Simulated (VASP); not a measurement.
# Bi (Pm-3m) in VASP: single point with LDA

Aim: the single point of Bi with LDA.

All numbers are computed with VASP 6.6.1; they aren't measurements. Logs are shortened: lines on timing, memory, paths and dates and some standing lists are left out, and cuts for length are marked.

## (1) The cell of the first run

The structure is cubic, space group Pm-3m (No. 221). The conventional cell has a = 5.880 Å, b = 5.880 Å, c = 5.880 Å, α = 90.00°, β = 90.00°, γ = 90.00°.

This isn't the form of Bi at room conditions, which is rhombohedral.

## (2) Single point, LDA

INCAR reads:

```
  ALGO = Normal
  EDIFF = 1E-6
  ENCUT = 500
  GGA_COMPAT = False
  ISIF = 2
  ISMEAR = -1
  LASPH = True
  LCHARG = False
  LREAL = False
  LWAVE = False
  NBANDS = 14
  NELM = 120
  PREC = Accurate
  SIGMA = 0.1
```

KPOINTS reads:

```
k-points
0
Gamma
  4 4 4
```

POSCAR reads:

```
Bi
1.0
    5.8800000000      0.0000000000      0.0000000000
    0.0000000000      5.8800000000      0.0000000000
    0.0000000000      0.0000000000      5.8800000000
Bi
1
Direct
    0.0000000000      0.0000000000      0.0000000000
```

Potentials or basis: VASP PAW LDA potentials, release 64 (Bi_d).

Started as:

```sh
$ cat potpaw_LDA.64/Bi_d/POTCAR > POTCAR
$ mpirun -np 1 vasp_std > vasp.out
```

OUTCAR:

```text
EDIFF = 1E-6
   ENCUT = 500
   ISIF = 2
   ISMEAR = -1
   LASPH = True
   LREAL = False
   NELM = 120
   PREC = Accurate

 ion  position               nearest neighbor table
   1  0.000  0.000  0.000-

  LATTYP: Found a simple cubic cell.
 ALAT       =     5.8800000000

  Lattice vectors:

 A1 = (   5.8800000000,   0.0000000000,   0.0000000000)
 A2 = (   0.0000000000,   5.8800000000,   0.0000000000)
 A3 = (   0.0000000000,   0.0000000000,   5.8800000000)

Analysis of symmetry for initial positions (statically):
=====================================================================
 Subroutine PRICEL returns:
 Original cell was already a primitive cell.

 Routine SETGRP: Setting up the symmetry group for a
 simple cubic supercell.

 Subroutine GETGRP returns: Found 48 space group operations
 (whereof 48 operations were pure point group operations)
 out of a pool of 48 trial point group operations.

The static configuration has the point symmetry O_h .

Analysis of symmetry for dynamics (positions and initial velocities):
=====================================================================
 Subroutine PRICEL returns:
 Original cell was already a primitive cell.

 Routine SETGRP: Setting up the symmetry group for a
 simple cubic supercell.

 Subroutine GETGRP returns: Found 48 space group operations
 (whereof 48 operations were pure point group operations)
 out of a pool of 48 trial point group operations.

The dynamic configuration has the point symmetry O_h .

 Subroutine INISYM returns: Found 48 space group operations
 (whereof 48 operations are pure point group operations),
 and found     1 'primitive' translations

----------------------------------------------------------------------------------------

                                     Primitive cell

  volume of cell :     203.2975

  direct lattice vectors                    reciprocal lattice vectors
     5.880000000  0.000000000  0.000000000     0.170068027  0.000000000  0.000000000
     0.000000000  5.880000000  0.000000000     0.000000000  0.170068027  0.000000000
     0.000000000  0.000000000  5.880000000     0.000000000  0.000000000  0.170068027

  length of vectors
     5.880000000  5.880000000  5.880000000     0.170068027  0.170068027  0.170068027

  position of ions in fractional coordinates (direct lattice)
     0.000000000  0.000000000  0.000000000

  ion indices of the primitive-cell ions
   primitive index   ion index
                 1           1

----------------------------------------------------------------------------------------

 KPOINTS: k-points

Automatic generation of k-mesh.
 Grid dimensions read from file:
 generate k-points for:    4    4    4

 Generating k-lattice:

  Cartesian coordinates                     Fractional coordinates (reciprocal lattice)
     0.042517007  0.000000000  0.000000000     0.250000000  0.000000000  0.000000000
     0.000000000  0.042517007  0.000000000     0.000000000  0.250000000  0.000000000
     0.000000000  0.000000000  0.042517007     0.000000000  0.000000000  0.250000000

  Length of vectors
     0.042517007  0.042517007  0.042517007

  Shift w.r.t. Gamma in fractional coordinates (k-lattice)
     0.000000000  0.000000000  0.000000000

 Subroutine IBZKPT returns following result:
 ===========================================

 Found     10 irreducible k-points:

 Following reciprocal coordinates:
            Coordinates               Weight
  0.000000  0.000000  0.000000      1.000000
  0.250000  0.000000  0.000000      6.000000
  0.500000  0.000000  0.000000      3.000000
  0.250000  0.250000  0.000000     12.000000
  0.500000  0.250000  0.000000     12.000000
  0.500000  0.500000  0.000000      3.000000
  0.250000  0.250000  0.250000      8.000000
  0.500000  0.250000  0.250000     12.000000
  0.500000  0.500000  0.250000      6.000000
  0.500000  0.500000  0.500000      1.000000
   k-points           NKPTS =     10   k-points in BZ     NKDIM =     10   number of bands    NBANDS=     14
   number of dos      NEDOS =    301   number of ions     NIONS =      1
   total plane-waves  NPLWV = 110592
   dimension x,y,z NGX =    48 NGY =   48 NGZ =   48
   dimension x,y,z NGXF=    96 NGYF=   96 NGZF=   96
   ions per type =               1
   NGX,Y,Z   is equivalent  to a cutoff of  13.57, 13.57, 13.57 a.u.
   NGXF,Y,Z  is equivalent  to a cutoff of  27.14, 27.14, 27.14 a.u.
 SYSTEM =  unknown system
   PREC   = accura    normal or accurate (medium, high low for compatibility)
   ISTART =      0    job   : 0-new  1-cont  2-samecut
   ICHARG =      2    charge: 1-file 2-atom 10-const
   ISPIN  =      1    spin polarized calculation?
   LNONCOLLINEAR =      F non collinear calculations
   LSORBIT =      F    spin-orbit coupling
   LASPH  =      T    aspherical Exc in radial PAW
   ENCUT  =  500.0 eV  36.75 Ry    6.06 a.u.  10.72 10.72 10.72*2*pi/ulx,y,z
   NELM   =    120;   NELMIN=  2; NELMDL= -5     # of ELM steps
   EDIFF  = 0.1E-05   stopping-criterion for ELM
   LREAL  =      F    real-space projection
   EDIFFG = 0.1E-04   stopping-criterion for IOM
   NSW    =      0    number of steps for IOM
   IBRION =     -1    ionic relax: 0-MD 1-quasi-New 2-CG
   NFREE  =      0    steps in history (QN), initial steepest desc. (CG)
   ISIF   =      2    stress and relaxation
   ISYM   =      2    0-nonsym 1-usesym 2-fastsym
   POTIM  = 0.5000    time-step for ionic-motion
   TEBEG  =    0.0;   TEEND  =   0.0 temperature during run
   PSTRESS=    0.0 pullay stress
   NELECT =      15.0000    total number of electrons
   NUPDOWN=      -1.0000    fix difference up-down
   EMIN   =  10.00;   EMAX   =-10.00  energy-range for DOS
   EFERMI =   0.00;   METHOD = LEGACY
   ISMEAR =    -1;   SIGMA  =   0.10  broadening in eV -4-tet -1-fermi 0-gaus
   EFERMI_NEDOS =   21; number of points for ismear=-14 and -15
   IALGO  =     38    algorithm
   IMIX   =      4    mixing-type and parameters
     AMIX     =   0.40;   BMIX     =  1.00
     AMIX_MAG =   1.60;   BMIX_MAG =  1.00
  volume/ion in A,a.u.               =     203.30      1371.92
  Fermi-wavevector in a.u.,A,eV,Ry     =   0.686638  1.297558  6.414765  0.471472
  Thomas-Fermi vector in A             =   1.766924
   LORBIT       =      0    0 simple, 1 ext, 2 COOP (PROOUT), +10 PAW based schemes
   GGA     = CA    functional components
   LHFCALC =     F    Hartree Fock is set to
   AEXX    =    0.0000 exact exchange contribution
   IVDW    =     0    specifies the selected vdW correction
   LEPSILON=     F    determine dielectric tensor
   LRPA    =     F    only Hartree local field effects (RPA)
 non-spin polarized calculation
  energy-cutoff  :      500.00
  volume of cell :      203.30
 maximum number of plane-waves:      5232
 NGX is ok and might be reduce to    48

 number of electron      14.9999993 magnetization

 Free energy of the ion-electron system (eV)
  ---------------------------------------------------
  ext. energy  EPLUGINS =         0.00000000
  ---------------------------------------------------
  free energy    TOTEN  =        -0.64018819 eV

  energy without entropy =       -0.34721278  energy(sigma->0) =       -0.49370048

 E-fermi :  -3.0258     XC(G=0):  -3.8596

 val. band max:       -3.0287943900   @ k =   0.5000   0.2500   0.0000
 cond. band min:      -3.0149354729   @ k =   0.2500   0.2500   0.2500
 fundamental gap:      0.0138589171
 Fermi energy:        -3.0257658716

 k-point     1 :       0.0000    0.0000    0.0000
  band No.  band energies     occupation
      1     -25.6071      2.00000
      2     -25.6071      2.00000
      3     -25.6071      2.00000
      4     -25.6063      2.00000
      5     -25.6063      2.00000
      6     -13.0062      2.00000
      7      -2.8264      0.23984
      8      -2.8264      0.23984
      9      -2.8264      0.23984
     10      -0.0561      0.00000
     11       2.4901      0.00000
     12       2.4901      0.00000
     13       5.0315      0.00000
     14       5.0315      0.00000

 k-point     2 :       0.2500    0.0000    0.0000
  band No.  band energies     occupation
      1     -25.6071      2.00000
      2     -25.6071      2.00000
      3     -25.6071      2.00000
      4     -25.6063      2.00000
      5     -25.6062      2.00000
      6     -13.0001      2.00000
      7      -3.1058      1.38014
      8      -2.8014      0.19175
      9      -2.8014      0.19175
     10       0.4078      0.00000
     11       2.6085      0.00000
     12       2.6715      0.00000
     13       4.2488      0.00000
     14       4.2488      0.00000

 k-point     3 :       0.5000    0.0000    0.0000
  band No.  band energies     occupation
      1     -25.6071      2.00000
      2     -25.6071      2.00000
      3     -25.6071      2.00000
      4     -25.6063      2.00000
      5     -25.6061      2.00000
      6     -12.9941      2.00000
      7      -3.3315      1.91018
      8      -2.7757      0.15160
      9      -2.7757      0.15160
     10       0.9835      0.00000
     11       2.1082      0.00000
     12       2.9324      0.00000
     13       3.8209      0.00000
     14       3.8209      0.00000

 k-point     4 :       0.2500    0.2500    0.0000
  band No.  band energies     occupation
      1     -25.6071      2.00000
      2     -25.6071      2.00000
      3     -25.6071      2.00000
      4     -25.6063      2.00000
      5     -25.6062      2.00000
      6     -12.9942      2.00000
      7      -3.0878      1.30076
      8      -3.0477      1.10933
      9      -2.7773      0.15385
     10       0.8677      0.00000
     11       2.4595      0.00000
     12       2.9839      0.00000
     13       3.4616      0.00000
     14       4.2754      0.00000

 k-point     5 :       0.5000    0.2500    0.0000
  band No.  band energies     occupation
      1     -25.6071      2.00000
      2     -25.6071      2.00000
      3     -25.6071      2.00000
      4     -25.6063      2.00000
      5     -25.6061      2.00000
      6     -12.9882      2.00000
      7      -3.2870      1.86334
      8      -3.0288      1.01514
      9      -2.7526      0.12230
     10       1.5236      0.00000
     11       1.8211      0.00000
     12       3.2891      0.00000
     13       3.3234      0.00000
     14       4.0033      0.00000

 k-point     6 :       0.5000    0.5000    0.0000
  band No.  band energies     occupation
      1     -25.6072      2.00000
      2     -25.6072      2.00000
      3     -25.6072      2.00000
      4     -25.6063      2.00000
      5     -25.6061      2.00000
      6     -12.9823      2.00000
      7      -3.2403      1.79046
      8      -3.2403      1.79046
      9      -2.7291      0.09789
     10       1.5197      0.00000
     11       2.1395      0.00000
     12       3.2675      0.00000
     13       3.2675      0.00000
     14       4.2676      0.00000

 k-point     7 :       0.2500    0.2500    0.2500
  band No.  band energies     occupation
      1     -25.6071      2.00000
      2     -25.6071      2.00000
      3     -25.6071      2.00000
      4     -25.6062      2.00000
      5     -25.6062      2.00000
      6     -12.9883      2.00000
      7      -3.0671      1.20394
      8      -3.0149      0.94590
      9      -3.0149      0.94590
     10       1.2956      0.00000
     11       2.8669      0.00000
     12       2.8670      0.00000
     13       2.9748      0.00000
     14       3.8547      0.00000

 k-point     8 :       0.5000    0.2500    0.2500
  band No.  band energies     occupation
      1     -25.6071      2.00000
      2     -25.6071      2.00000
      3     -25.6071      2.00000
      4     -25.6062      2.00000
      5     -25.6061      2.00000
      6     -12.9824      2.00000
      7      -3.2454      1.79984
      8      -3.0109      0.92593
      9      -2.9810      0.77991
     10       1.8681      0.00000
     11       2.0989      0.00000
     12       2.6438      0.00000
     13       3.5484      0.00000
     14       3.7047      0.00000

 k-point     9 :       0.5000    0.5000    0.2500
  band No.  band energies     occupation
      1     -25.6072      2.00000
      2     -25.6071      2.00000
      3     -25.6071      2.00000
      4     -25.6061      2.00000
      5     -25.6061      2.00000
      6     -12.9766      2.00000
      7      -3.2018      1.70657
      8      -3.2018      1.70657
      9      -2.9623      0.69307
     10       1.7454      0.00000
     11       2.5596      0.00000
     12       2.5596      0.00000
     13       3.0649      0.00000
     14       4.1836      0.00000

 k-point    10 :       0.5000    0.5000    0.5000
  band No.  band energies     occupation
      1     -25.6072      2.00000
      2     -25.6072      2.00000
      3     -25.6072      2.00000
      4     -25.6061      2.00000
      5     -25.6061      2.00000
      6     -12.9708      2.00000
      7      -3.1617      1.59136
      8      -3.1617      1.59136
      9      -3.1617      1.59136
     10       2.1349      0.00000
     11       2.1349      0.00000
     12       2.1349      0.00000
     13       3.2667      0.00000
     14       4.8327      0.00000

------------------------ aborting loop because EDIFF is reached ----------------------------------------

  FORCE on cell =-STRESS in cart. coord.  units (eV):
  Direction    XX          YY          ZZ          XY          YZ          ZX
  --------------------------------------------------------------------------------------
  -------------------------------------------------------------------------------------
  Total       -0.7600639     -0.7600639     -0.7600639     -0.0000000      0.0000000      0.0000000
  in kB       -5.9900262     -5.9900262     -5.9900262     -0.0000000      0.0000000      0.0000000
  external PRESSURE =      -5.9900262 kB  Pullay stress =       0.0000000 kB

 VOLUME and BASIS-vectors are now :
 -----------------------------------------------------------------------------
  energy-cutoff  :      500.00
  volume of cell :      203.30
      direct lattice vectors                 reciprocal lattice vectors
     5.880000000  0.000000000  0.000000000     0.170068027  0.000000000  0.000000000
     0.000000000  5.880000000  0.000000000     0.000000000  0.170068027  0.000000000
     0.000000000  0.000000000  5.880000000     0.000000000  0.000000000  0.170068027

 POSITION                                       TOTAL-FORCE (eV/Angst)
 -----------------------------------------------------------------------------------
      0.00000      0.00000      0.00000         0.000000      0.000000      0.000000
 -----------------------------------------------------------------------------------
    total drift:                                0.000000      0.000000     -0.000000

  FREE ENERGIE OF THE ION-ELECTRON SYSTEM (eV)
  ---------------------------------------------------
  free  energy   TOTEN  =        -0.6401881914 eV

  energy  without entropy=       -0.3472127771  energy(sigma->0) =       -0.49370048
```

It took 35 s on 1 thread of Intel Xeon 8259CL, shared host; peak memory 0.24 GiB.

What came out:

- Free energy: -0.6402 eV
- Pressure: -0.6 GPa
- Band gap on the k mesh: zero (an odd number of electrons rules out a gap without spin polarisation)

Caveat: the nearest neighbours stand farther apart than a usual bond; spin-orbit coupling is left out, which moves the levels of the heavy elements.
